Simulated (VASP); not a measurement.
# WSeS in VASP: single point with LDA

Aim: the single point of WSeS with LDA.

All numbers are computed with VASP 6.6.1; they aren't measurements. Logs are shortened: lines on timing, memory, paths and dates and some standing lists are left out, and cuts for length are marked.

### 1 The cell of the first run

The cell holds a slab with vacuum, 3 atoms: a = 3.156 Å, b = 3.156 Å, c = 24.340 Å, α = 90.00°, β = 90.00°, γ = 120.00°.

### 2 Single point, LDA

Input file INCAR:

```
SYSTEM = WSeS
PREC = Accurate
ENCUT = 400
EDIFF = 1E-6
ISMEAR = 0
SIGMA = 0.04
LREAL = .False.
LASPH = .True.
NELM = 120
ALGO = Normal
ISIF = 2
LWAVE = .False.
LCHARG = .False.
LDIPOL = .True.
IDIPOL = 3
DIPOL = 0.5 0.5 0.626
GGA = CA
NBANDS = 20
GGA_COMPAT = .False.
NELMDL = -8
```

Input file KPOINTS:

```
Automatic mesh
0
Gamma
  12 12 1
  0 0 0
```

Input file POSCAR:

```
WSeS
1.0
    3.1557104396      0.0000000000      0.0000000000
   -1.5778552198      2.7329254076      0.0000000000
    0.0000000000      0.0000000000     24.3400000000
S W Se
1 1 1
Direct
    0.0000000000      0.0000000000      0.5599876239
    0.3333333333      0.6666666667      0.6232051764
    0.0000000000      0.0000000000      0.6934833717
```

Potentials or basis: VASP PAW LDA potentials, release 64 (S, W_sv, Se).

On the command line:

```sh
$ cat potpaw_LDA.64/S/POTCAR potpaw_LDA.64/W_sv/POTCAR potpaw_LDA.64/Se/POTCAR > POTCAR
$ mpirun -np 1 vasp_std > vasp.out
```

OUTCAR:

```text
SYSTEM = WSeS
   PREC = Accurate
   ENCUT = 400
   EDIFF = 1E-6
   ISMEAR = 0
   LREAL = .False.
   LASPH = .True.
   NELM = 120
   ISIF = 2
   GGA = CA
   NELMDL = -8

 ion  position               nearest neighbor table
   1  0.000  0.000  0.560-   2 2.38   2 2.38   2 2.38
   2  0.333  0.667  0.623-   1 2.38   1 2.38   1 2.38   3 2.50   3 2.50   3 2.50
   3  0.000  0.000  0.693-   2 2.50   2 2.50   2 2.50

  LATTYP: Found a hexagonal cell.
 ALAT       =     3.1557104396
 C/A-ratio  =     7.7130017046

  Lattice vectors:

 A1 = (   3.1557104396,   0.0000000000,   0.0000000000)
 A2 = (  -1.5778552198,   2.7329254076,   0.0000000000)
 A3 = (   0.0000000000,   0.0000000000,  24.3400000000)

Analysis of symmetry for initial positions (statically):
=====================================================================
 Subroutine PRICEL returns:
 Original cell was already a primitive cell.

 Routine SETGRP: Setting up the symmetry group for a
 hexagonal supercell.

 Subroutine GETGRP returns: Found  6 space group operations
 (whereof  6 operations were pure point group operations)
 out of a pool of 24 trial point group operations.

The static configuration has the point symmetry C_3v.

Analysis of symmetry for dynamics (positions and initial velocities):
=====================================================================
 Subroutine PRICEL returns:
 Original cell was already a primitive cell.

 Routine SETGRP: Setting up the symmetry group for a
 hexagonal supercell.

 Subroutine GETGRP returns: Found  6 space group operations
 (whereof  6 operations were pure point group operations)
 out of a pool of 24 trial point group operations.

The dynamic configuration has the point symmetry C_3v.

 Subroutine INISYM returns: Found  6 space group operations
 (whereof  6 operations are pure point group operations),
 and found     1 'primitive' translations

----------------------------------------------------------------------------------------

                                     Primitive cell

  volume of cell :     209.9160

  direct lattice vectors                    reciprocal lattice vectors
     3.155710440  0.000000000  0.000000000     0.316885855  0.182954134  0.000000000
    -1.577855220  2.732925408  0.000000000     0.000000000  0.365908267  0.000000000
     0.000000000  0.000000000 24.340000000     0.000000000  0.000000000  0.041084634

  length of vectors
     3.155710440  3.155710440 24.340000000     0.365908267  0.365908267  0.041084634

  position of ions in fractional coordinates (direct lattice)
     0.000000000  0.000000000  0.559987624
     0.333333333  0.666666667  0.623205176
     0.000000000  0.000000000  0.693483372

  ion indices of the primitive-cell ions
   primitive index   ion index
                 1           1
                 2           2
                 3           3

----------------------------------------------------------------------------------------

 KPOINTS: Automatic mesh

Automatic generation of k-mesh.
 Grid dimensions read from file:
 generate k-points for:   12   12    1

 Generating k-lattice:

  Cartesian coordinates                     Fractional coordinates (reciprocal lattice)
     0.026407155  0.015246178  0.000000000     0.083333333  0.000000000  0.000000000
     0.000000000  0.030492356  0.000000000     0.000000000  0.083333333  0.000000000
     0.000000000  0.000000000  0.041084634     0.000000000  0.000000000  1.000000000

  Length of vectors
     0.030492356  0.030492356  0.041084634

  Shift w.r.t. Gamma in fractional coordinates (k-lattice)
     0.000000000  0.000000000  0.000000000

 Subroutine IBZKPT returns following result:
 ===========================================

 Found     19 irreducible k-points:

 Following reciprocal coordinates:
            Coordinates               Weight
  0.000000  0.000000  0.000000      1.000000
  0.083333  0.000000  0.000000      6.000000
  0.166667 -0.000000  0.000000      6.000000
  0.250000  0.000000  0.000000      6.000000
  0.333333  0.000000  0.000000      6.000000
  0.416667 -0.000000  0.000000      6.000000
[... 11 lines left out ...]
  0.333333  0.250000  0.000000     12.000000
  0.333333  0.333333  0.000000      2.000000
   k-points           NKPTS =     19   k-points in BZ     NKDIM =     19   number of bands    NBANDS=     20
   number of dos      NEDOS =    301   number of ions     NIONS =      3
   total plane-waves  NPLWV =  92160
   dimension x,y,z NGX =    24 NGY =   24 NGZ =  160
   dimension x,y,z NGXF=    48 NGYF=   48 NGZF=  320
   ions per type =               1   1   1
   NGX,Y,Z   is equivalent  to a cutoff of  12.64, 12.64, 10.93 a.u.
   NGXF,Y,Z  is equivalent  to a cutoff of  25.29, 25.29, 21.86 a.u.
 SYSTEM =  WSeS
   PREC   = accura    normal or accurate (medium, high low for compatibility)
   ISTART =      0    job   : 0-new  1-cont  2-samecut
   ICHARG =      2    charge: 1-file 2-atom 10-const
   ISPIN  =      1    spin polarized calculation?
   LNONCOLLINEAR =      F non collinear calculations
   LSORBIT =      F    spin-orbit coupling
   LASPH  =      T    aspherical Exc in radial PAW
   ENCUT  =  400.0 eV  29.40 Ry    5.42 a.u.   5.15  5.15 39.69*2*pi/ulx,y,z
   NELM   =    120;   NELMIN=  2; NELMDL= -8     # of ELM steps
   EDIFF  = 0.1E-05   stopping-criterion for ELM
   LREAL  =      F    real-space projection
   EDIFFG = 0.1E-04   stopping-criterion for IOM
   NSW    =      0    number of steps for IOM
   IBRION =     -1    ionic relax: 0-MD 1-quasi-New 2-CG
   NFREE  =      0    steps in history (QN), initial steepest desc. (CG)
   ISIF   =      2    stress and relaxation
   ISYM   =      2    0-nonsym 1-usesym 2-fastsym
   POTIM  = 0.5000    time-step for ionic-motion
   TEBEG  =    0.0;   TEEND  =   0.0 temperature during run
   PSTRESS=    0.0 pullay stress
   NELECT =      26.0000    total number of electrons
   NUPDOWN=      -1.0000    fix difference up-down
   EMIN   =  10.00;   EMAX   =-10.00  energy-range for DOS
   EFERMI =   0.00;   METHOD = LEGACY
   ISMEAR =     0;   SIGMA  =   0.04  broadening in eV -4-tet -1-fermi 0-gaus
   EFERMI_NEDOS =   21; number of points for ismear=-14 and -15
   IALGO  =     38    algorithm
   IMIX   =      4    mixing-type and parameters
     AMIX     =   0.40;   BMIX     =  1.00
     AMIX_MAG =   1.60;   BMIX_MAG =  1.00
  volume/ion in A,a.u.               =      69.97       472.19
  Fermi-wavevector in a.u.,A,eV,Ry     =   0.816051  1.542113  9.060659  0.665940
  Thomas-Fermi vector in A             =   1.926250
   LORBIT       =      0    0 simple, 1 ext, 2 COOP (PROOUT), +10 PAW based schemes
   GGA     = CA    functional components
   LHFCALC =     F    Hartree Fock is set to
   AEXX    =    0.0000 exact exchange contribution
   IVDW    =     0    specifies the selected vdW correction
   LEPSILON=     F    determine dielectric tensor
   LRPA    =     F    only Hartree local field effects (RPA)
 non-spin polarized calculation
 Gauss-broadening in eV      SIGMA  =   0.04
  energy-cutoff  :      400.00
  volume of cell :      209.92
 maximum number of plane-waves:      3839
 NGX is ok and might be reduce to    24
   NGX = 11   NGY = 11   NGZ = 79

 dipolmoment           0.000000      0.000000      0.000013 electrons x Angstroem

 number of electron      25.9999998 magnetization

 dipolmoment           0.000000      0.000000     -0.032588 electrons x Angstroem

 Free energy of the ion-electron system (eV)
  ---------------------------------------------------
  ext. energy  EPLUGINS =         0.00000000
  ---------------------------------------------------
  free energy    TOTEN  =       -25.09928619 eV

  energy without entropy =      -25.09928619  energy(sigma->0) =      -25.09928619

 E-fermi :  -2.0988     XC(G=0):  -3.3920

 val. band max:       -2.4209667799   @ k =   0.3333   0.3333   0.0000
 cond. band min:      -0.6409036935   @ k =   0.1667   0.1667   0.0000
 fundamental gap:      1.7800630865
 Fermi energy:        -2.0988451020

 k-point     1 :       0.0000    0.0000    0.0000
  band No.  band energies     occupation
      1     -75.8156      2.00000
      2     -40.3992      2.00000
      3     -40.1595      2.00000
      4     -40.1595      2.00000
      5     -17.4908      2.00000
      6     -15.8641      2.00000
[... 12 lines left out ...]
     19       3.0302      0.00000
     20       3.1906      0.00000

 k-point     2 :       0.0833    0.0000    0.0000
  band No.  band energies     occupation
      1     -75.8143      2.00000
      2     -40.3944      2.00000
      3     -40.1852      2.00000
      4     -40.1655      2.00000
      5     -17.3695      2.00000
      6     -15.8085      2.00000
[... 12 lines left out ...]
     19       3.2594      0.00000
     20       3.3561      0.00000

 k-point     3 :       0.1667   -0.0000    0.0000
  band No.  band energies     occupation
      1     -75.8107      2.00000
      2     -40.3813      2.00000
      3     -40.2549      2.00000
      4     -40.1816      2.00000
      5     -17.0220      2.00000
      6     -15.6502      2.00000
[... 12 lines left out ...]
     19       3.6882      0.00000
     20       3.7985      0.00000

 k-point     4 :       0.2500    0.0000    0.0000
  band No.  band energies     occupation
      1     -75.8057      2.00000
      2     -40.3633      2.00000
      3     -40.3487      2.00000
      4     -40.2036      2.00000
      5     -16.4982      2.00000
      6     -15.4153      2.00000
[... 314 lines left out ...]
 k-point    18 :       0.3333    0.2500    0.0000
  band No.  band energies     occupation
      1     -75.7940      2.00000
      2     -40.4678      2.00000
      3     -40.3560      2.00000
      4     -40.3205      2.00000
      5     -14.9177      2.00000
      6     -14.6646      2.00000
[... 12 lines left out ...]
     19       5.2735      0.00000
     20       6.4706      0.00000

 k-point    19 :       0.3333    0.3333    0.0000
  band No.  band energies     occupation
      1     -75.7933      2.00000
      2     -40.4379      2.00000
      3     -40.4015      2.00000
      4     -40.3181      2.00000
      5     -14.8218      2.00000
      6     -14.5958      2.00000
[... 12 lines left out ...]
     19       4.6608      0.00000
     20       6.7109      0.00000

------------------------ aborting loop because EDIFF is reached ----------------------------------------

 vacuum level on the upper side and lower side of the slab       (xc-potential included)        -0.343         0.325

  FORCE on cell =-STRESS in cart. coord.  units (eV):
  Direction    XX          YY          ZZ          XY          YZ          ZX
  --------------------------------------------------------------------------------------
  -------------------------------------------------------------------------------------
  Total        1.0998093      1.0998093      0.2079936     -0.0000000      0.0000000      0.0000000
  in kB        8.3942611      8.3942611      1.5875046     -0.0000000      0.0000000      0.0000000
  external PRESSURE =       6.1253422 kB  Pullay stress =       0.0000000 kB

 VOLUME and BASIS-vectors are now :
 -----------------------------------------------------------------------------
  energy-cutoff  :      400.00
  volume of cell :      209.92
      direct lattice vectors                 reciprocal lattice vectors
     3.155710440  0.000000000  0.000000000     0.316885855  0.182954134  0.000000000
    -1.577855220  2.732925408  0.000000000     0.000000000  0.365908267  0.000000000
     0.000000000  0.000000000 24.340000000     0.000000000  0.000000000  0.041084634

 POSITION                                       TOTAL-FORCE (eV/Angst)
 -----------------------------------------------------------------------------------
      0.00000      0.00000     13.63010        -0.000000      0.000000     -0.042456
     -0.00000      1.82195     15.16881         0.000000      0.000000     -0.056438
      0.00000      0.00000     16.87939        -0.000000      0.000000      0.098895
 -----------------------------------------------------------------------------------
    total drift:                                0.000000      0.000000     -0.000267

  FREE ENERGIE OF THE ION-ELECTRON SYSTEM (eV)
  ---------------------------------------------------
  free  energy   TOTEN  =       -25.0992861884 eV

  energy  without entropy=      -25.0992861884  energy(sigma->0) =      -25.09928619

 vacuum level on the upper side and lower side of the slab         2.864         3.550
```

It took 73 s on 1 thread of Intel Xeon 8481C, shared host; peak memory 0.26 GiB.

Results:

```
Free energy            : -25.0993 eV
Largest force          : 0.099 eV/Å
Band gap on the k mesh : 1.78 eV (least direct gap 2.03 eV)
```

Forces in eV/Å, atoms in the order of the input:
```
S    0.000  0.000 -0.042
W    0.000  0.000 -0.056
Se   0.000  0.000  0.099
```

Caveat: spin-orbit coupling is left out, which moves the levels of the heavy elements.
